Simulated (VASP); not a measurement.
# Si2Ru2N (P-3m1) in VASP: further runs

The runs below take Si2Ru2N through single point, relaxation of cell and atoms, with PBE.

Program: VASP 6.6.1. These are calculated values, not measurements. Logs are shortened: lines on timing, memory, paths and dates and some standing lists are left out, and cuts for length are marked.

### Step 1. The cell of the first run

Symmetry: P-3m1, No. 164, trigonal system. Conventional cell: a = 2.804 Å, b = 2.804 Å, c = 8.384 Å, α = 90.00°, β = 90.00°, γ = 120.00°. Within 2.9 Å of Si (site symmetry 3m) lie 3 N at 2.08 Å and 3 Ru at 2.38 Å and 6 Si at 2.80 Å. Ru (site symmetry 3m) has 3 Si at 2.38 Å and 9 Ru at 2.78 to 2.80 Å within 3.1 Å. Within 2.9 Å of N (site symmetry -3m) lie 6 Si at 2.08 Å and 6 N at 2.80 Å.

The cell was generated, and may not be a known phase.

### Step 2. Single point, PBE

Input file INCAR:

```
SYSTEM = Si2Ru2N
ALGO = Normal
EDIFF = 1E-6
ENCUT = 520
GGA = PE
ISIF = 2
ISMEAR = 0
LASPH = .True.
LCHARG = .False.
LREAL = .False.
LWAVE = .False.
NBANDS = 28
NELM = 60
PREC = Accurate
SIGMA = 0.1
```

Input file KPOINTS:

```
k-points
0
Gamma
  18 18 6
  0 0 0
```

Input file POSCAR:

```
Si2Ru2N
1.0
    2.8041613166      0.0000000000      0.0000000000
   -1.4020806583      2.4284749365      0.0000000000
    0.0000000000      0.0000000000      8.3841014213
Si Ru N
2 2 1
Direct
    0.3333333333      0.6666666667      0.1565241052
    0.6666666667      0.3333333333      0.8434758948
    0.3333333333      0.6666666667      0.6348336285
    0.6666666667      0.3333333333      0.3651663715
    0.0000000000      0.0000000000      0.0000000000
```

Potentials or basis: VASP PAW PBE potentials, release 64 (Si, Ru_pv, N).

On the command line:

```console
$ cat potpaw_PBE.64/Si/POTCAR potpaw_PBE.64/Ru_pv/POTCAR potpaw_PBE.64/N/POTCAR > POTCAR
$ mpirun -np 1 vasp_std > vasp.out
```

OUTCAR:

```text
SYSTEM = Si2Ru2N
   EDIFF = 1E-6
   ENCUT = 520
   GGA = PE
   ISIF = 2
   ISMEAR = 0
   LASPH = .True.
   LREAL = .False.
   NELM = 60
   PREC = Accurate

 ion  position               nearest neighbor table
   1  0.333  0.667  0.157-   5 2.08   5 2.08   5 2.08   4 2.38   4 2.38   4 2.38   2 3.08   2 3.08
                             2 3.08
   2  0.667  0.333  0.843-   5 2.08   5 2.08   5 2.08   3 2.38   3 2.38   3 2.38   1 3.08   1 3.08
                             1 3.08
   3  0.333  0.667  0.635-   2 2.38   2 2.38   2 2.38   4 2.78   4 2.78   4 2.78
   4  0.667  0.333  0.365-   1 2.38   1 2.38   1 2.38   3 2.78   3 2.78   3 2.78
   5  0.000  0.000  0.000-   1 2.08   2 2.08   2 2.08   1 2.08   2 2.08   1 2.08

  LATTYP: Found a hexagonal cell.
 ALAT       =     2.8041613166
 C/A-ratio  =     2.9898784252

  Lattice vectors:

 A1 = (   2.8041613166,   0.0000000000,   0.0000000000)
 A2 = (  -1.4020806583,   2.4284749365,   0.0000000000)
 A3 = (   0.0000000000,   0.0000000000,   8.3841014213)

Analysis of symmetry for initial positions (statically):
=====================================================================
 Subroutine PRICEL returns:
 Original cell was already a primitive cell.

 Routine SETGRP: Setting up the symmetry group for a
 hexagonal supercell.

 Subroutine GETGRP returns: Found 12 space group operations
 (whereof 12 operations were pure point group operations)
 out of a pool of 24 trial point group operations.

The static configuration has the point symmetry D_3d.

Analysis of symmetry for dynamics (positions and initial velocities):
=====================================================================
 Subroutine PRICEL returns:
 Original cell was already a primitive cell.

 Routine SETGRP: Setting up the symmetry group for a
 hexagonal supercell.

 Subroutine GETGRP returns: Found 12 space group operations
 (whereof 12 operations were pure point group operations)
 out of a pool of 24 trial point group operations.

The dynamic configuration has the point symmetry D_3d.

 Subroutine INISYM returns: Found 12 space group operations
 (whereof 12 operations are pure point group operations),
 and found     1 'primitive' translations

----------------------------------------------------------------------------------------

                                     Primitive cell

  volume of cell :      57.0944

  direct lattice vectors                    reciprocal lattice vectors
     2.804161317  0.000000000  0.000000000     0.356612865  0.205890533  0.000000000
    -1.402080658  2.428474936  0.000000000     0.000000000  0.411781067  0.000000000
     0.000000000  0.000000000  8.384101421     0.000000000  0.000000000  0.119273366

  length of vectors
     2.804161317  2.804161317  8.384101421     0.411781067  0.411781067  0.119273366

  position of ions in fractional coordinates (direct lattice)
     0.333333333  0.666666667  0.156524105
     0.666666667  0.333333333  0.843475895
     0.333333333  0.666666667  0.634833628
     0.666666667  0.333333333  0.365166372
     0.000000000  0.000000000  0.000000000

  ion indices of the primitive-cell ions
   primitive index   ion index
                 1           1
                 2           2
                 3           3
                 4           4
                 5           5

----------------------------------------------------------------------------------------

 KPOINTS: k-points

Automatic generation of k-mesh.
 Grid dimensions read from file:
 generate k-points for:   18   18    6

 Generating k-lattice:

  Cartesian coordinates                     Fractional coordinates (reciprocal lattice)
     0.019811826  0.011438363  0.000000000     0.055555556 -0.000000000  0.000000000
     0.000000000  0.022876726  0.000000000     0.000000000  0.055555556  0.000000000
     0.000000000  0.000000000  0.019878894     0.000000000  0.000000000  0.166666667

  Length of vectors
     0.022876726  0.022876726  0.019878894

  Shift w.r.t. Gamma in fractional coordinates (k-lattice)
     0.000000000  0.000000000  0.000000000

 Subroutine IBZKPT returns following result:
 ===========================================

 Found    202 irreducible k-points:

 Following reciprocal coordinates:
            Coordinates               Weight
  0.000000  0.000000  0.000000      1.000000
  0.055556  0.000000  0.000000      6.000000
  0.111111  0.000000  0.000000      6.000000
  0.166667  0.000000  0.000000      6.000000
  0.222222  0.000000  0.000000      6.000000
  0.277778  0.000000  0.000000      6.000000
[... 16 lines left out ...]
  0.333333  0.111111  0.000000     12.000000
  0.388889  0.111111  0.000000     12.000000
 [... further k-points ...]
   k-points           NKPTS =    202   k-points in BZ     NKDIM =    202   number of bands    NBANDS=     28
   number of dos      NEDOS =    301   number of ions     NIONS =      5
   total plane-waves  NPLWV =  36864
   dimension x,y,z NGX =    24 NGY =   24 NGZ =   64
   dimension x,y,z NGXF=    48 NGYF=   48 NGZF=  128
   ions per type =               2   2   1
   NGX,Y,Z   is equivalent  to a cutoff of  14.23, 14.23, 12.69 a.u.
   NGXF,Y,Z  is equivalent  to a cutoff of  28.46, 28.46, 25.38 a.u.
 SYSTEM =  Si2Ru2N
   PREC   = accura    normal or accurate (medium, high low for compatibility)
   ISTART =      0    job   : 0-new  1-cont  2-samecut
   ICHARG =      2    charge: 1-file 2-atom 10-const
   ISPIN  =      1    spin polarized calculation?
   LNONCOLLINEAR =      F non collinear calculations
   LSORBIT =      F    spin-orbit coupling
   LASPH  =      T    aspherical Exc in radial PAW
   ENCUT  =  520.0 eV  38.22 Ry    6.18 a.u.   5.21  5.21 15.59*2*pi/ulx,y,z
   NELM   =     60;   NELMIN=  2; NELMDL= -5     # of ELM steps
   EDIFF  = 0.1E-05   stopping-criterion for ELM
   LREAL  =      F    real-space projection
   EDIFFG = 0.1E-04   stopping-criterion for IOM
   NSW    =      0    number of steps for IOM
   IBRION =     -1    ionic relax: 0-MD 1-quasi-New 2-CG
   NFREE  =      0    steps in history (QN), initial steepest desc. (CG)
   ISIF   =      2    stress and relaxation
   ISYM   =      2    0-nonsym 1-usesym 2-fastsym
   POTIM  = 0.5000    time-step for ionic-motion
   TEBEG  =    0.0;   TEEND  =   0.0 temperature during run
   PSTRESS=    0.0 pullay stress
   NELECT =      41.0000    total number of electrons
   NUPDOWN=      -1.0000    fix difference up-down
   EMIN   =  10.00;   EMAX   =-10.00  energy-range for DOS
   EFERMI =   0.00;   METHOD = LEGACY
   ISMEAR =     0;   SIGMA  =   0.10  broadening in eV -4-tet -1-fermi 0-gaus
   EFERMI_NEDOS =   21; number of points for ismear=-14 and -15
   IALGO  =     38    algorithm
   IMIX   =      4    mixing-type and parameters
     AMIX     =   0.40;   BMIX     =  1.00
     AMIX_MAG =   1.60;   BMIX_MAG =  1.00
  volume/ion in A,a.u.               =      11.42        77.06
  Fermi-wavevector in a.u.,A,eV,Ry     =   1.466015  2.770367 29.241639  2.149200
  Thomas-Fermi vector in A             =   2.581803
   LORBIT       =      0    0 simple, 1 ext, 2 COOP (PROOUT), +10 PAW based schemes
   GGA     = PE    functional components
   LHFCALC =     F    Hartree Fock is set to
   AEXX    =    0.0000 exact exchange contribution
   IVDW    =     0    specifies the selected vdW correction
   LEPSILON=     F    determine dielectric tensor
   LRPA    =     F    only Hartree local field effects (RPA)
 non-spin polarized calculation
 Gauss-broadening in eV      SIGMA  =   0.10
  energy-cutoff  :      520.00
  volume of cell :       57.09
 maximum number of plane-waves:      1553
 NGX is ok and might be reduce to    24

 number of electron      40.9999994 magnetization

 Free energy of the ion-electron system (eV)
  ---------------------------------------------------
  ext. energy  EPLUGINS =         0.00000000
  ---------------------------------------------------
  free energy    TOTEN  =       -38.56059980 eV

  energy without entropy =      -38.54332486  energy(sigma->0) =      -38.55196233

 E-fermi :  12.5187     XC(G=0): -13.0819

 val. band max:       12.5181154645   @ k =  -0.0556   0.2778   0.3333
 cond. band min:      12.5202687696   @ k =   0.1667   0.1667   0.1667
 fundamental gap:      0.0021533051
 Fermi energy:        12.5186838570

 k-point     1 :       0.0000    0.0000    0.0000
  band No.  band energies     occupation
      1     -30.5085      2.00000
      2     -30.1465      2.00000
      3     -30.0550      2.00000
      4     -30.0550      2.00000
      5     -30.0033      2.00000
      6     -30.0033      2.00000
[... 20 lines left out ...]
     27      19.7024      0.00000
     28      20.4882      0.00000

 k-point     2 :       0.0556    0.0000    0.0000
  band No.  band energies     occupation
      1     -30.5041      2.00000
      2     -30.1517      2.00000
      3     -30.0662      2.00000
      4     -30.0596      2.00000
      5     -30.0196      2.00000
      6     -30.0066      2.00000
[... 20 lines left out ...]
     27      19.7474      0.00000
     28      20.5227      0.00000

 k-point     3 :       0.1111    0.0000    0.0000
  band No.  band energies     occupation
      1     -30.4914      2.00000
      2     -30.1750      2.00000
      3     -30.0909      2.00000
      4     -30.0727      2.00000
      5     -30.0655      2.00000
      6     -30.0160      2.00000
[... 20 lines left out ...]
     27      19.8004      0.00000
     28      20.1862      0.00000

 k-point     4 :       0.1667    0.0000    0.0000
  band No.  band energies     occupation
      1     -30.4727      2.00000
      2     -30.2303      2.00000
      3     -30.1375      2.00000
      4     -30.1055      2.00000
      5     -30.0925      2.00000
      6     -30.0307      2.00000
[... 578 lines left out ...]
     27      18.0773      0.00000
     28      19.5949      0.00000

 k-point    23 :       0.3333    0.1111    0.0000
  band No.  band energies     occupation
      1     -30.5432      2.00000
      2     -30.5097      2.00000
      3     -30.2937      2.00000
      4     -30.2189      2.00000
      5     -30.1500      2.00000
      6     -30.1292      2.00000
[... 20 lines left out ...]
     27      17.7315      0.00000
     28      19.2668      0.00000

 k-point    24 :       0.3889    0.1111    0.0000
  band No.  band energies     occupation
      1     -30.5826      2.00000
      2     -30.5416      2.00000
      3     -30.2747      2.00000
      4     -30.2392      2.00000
      5     -30.1561      2.00000
      6     -30.1431      2.00000
[... 20 lines left out ...]
     27      17.6531      0.00000
     28      19.1992      0.00000

 [... further k-points ...]
[... 5 lines left out ...]
  --------------------------------------------------------------------------------------
  -------------------------------------------------------------------------------------
  Total        0.0239382      0.0239382      0.0633098      0.0000000     -0.0000000     -0.0000000
  in kB        0.6717506      0.6717506      1.7765947      0.0000000     -0.0000000     -0.0000000
  external PRESSURE =       1.0400319 kB  Pullay stress =       0.0000000 kB

 VOLUME and BASIS-vectors are now :
 -----------------------------------------------------------------------------
  energy-cutoff  :      520.00
  volume of cell :       57.09
      direct lattice vectors                 reciprocal lattice vectors
     2.804161317  0.000000000  0.000000000     0.356612865  0.205890533  0.000000000
    -1.402080658  2.428474936  0.000000000     0.000000000  0.411781067  0.000000000
     0.000000000  0.000000000  8.384101421     0.000000000  0.000000000  0.119273366

 POSITION                                       TOTAL-FORCE (eV/Angst)
 -----------------------------------------------------------------------------------
     -0.00000      1.61898      1.31231         0.000000     -0.000000     -0.019366
      1.40208      0.80949      7.07179         0.000000      0.000000      0.019366
     -0.00000      1.61898      5.32251         0.000000      0.000000     -0.042494
      1.40208      0.80949      3.06159        -0.000000      0.000000      0.042494
      0.00000      0.00000      0.00000         0.000000      0.000000     -0.000000
 -----------------------------------------------------------------------------------
    total drift:                               -0.000000      0.000000      0.000000

  FREE ENERGIE OF THE ION-ELECTRON SYSTEM (eV)
  ---------------------------------------------------
  free  energy   TOTEN  =       -38.5605998006 eV

  energy  without entropy=      -38.5433248569  energy(sigma->0) =      -38.55196233
```

It took 1.8 min on 1 thread of Intel Xeon 6975P-C (Granite Rapids), shared host; peak memory 0.4 GiB.

What came out:

```
Free energy            : -38.5606 eV
Pressure               : 0.1 GPa
Largest force          : 0.042 eV/Å
Band gap on the k mesh : zero (an odd number of electrons rules out a gap without spin polarisation)
```

Forces on the atoms (eV/Å):
```
Si   0.000  0.000 -0.019
Si   0.000  0.000  0.019
Ru   0.000  0.000 -0.042
Ru   0.000  0.000  0.042
N    0.000  0.000  0.000
```

Levels at points of the mesh, in eV from the Fermi level:
| k point | band 16 | band 17 | band 18 | band 19 | band 20 | band 21 | band 22 | band 23 | band 24 | band 25 |
| --- | --- | --- | --- | --- | --- | --- | --- | --- | --- | --- |
| (0.00, 0.00, 0.00) | -2.57 | -2.31 | -2.31 | -2.19 | -1.08 | -1.08 | -0.02 | -0.02 | 2.75 | 6.55 |
| (0.50, 0.00, 0.00) | -2.77 | -2.62 | -2.28 | -1.07 | 0.89 | 1.11 | 1.30 | 1.30 | 2.13 | 2.82 |
| (0.00, 0.00, 0.50) | -2.60 | -2.25 | -2.25 | -1.56 | -1.06 | -1.06 | -0.05 | -0.05 | 2.39 | 7.09 |
| (0.50, 0.00, 0.50) | -2.46 | -2.27 | -1.46 | -0.82 | -0.76 | 0.27 | 1.11 | 1.31 | 3.07 | 3.22 |

Caveat: an odd number of electrons without spin polarisation forces a metal; a magnetic or distorted state may lie lower.

(Continued in part 2 of 2.)

The gap in the log of VASP goes by the Fermi energy; the results here count the filled bands.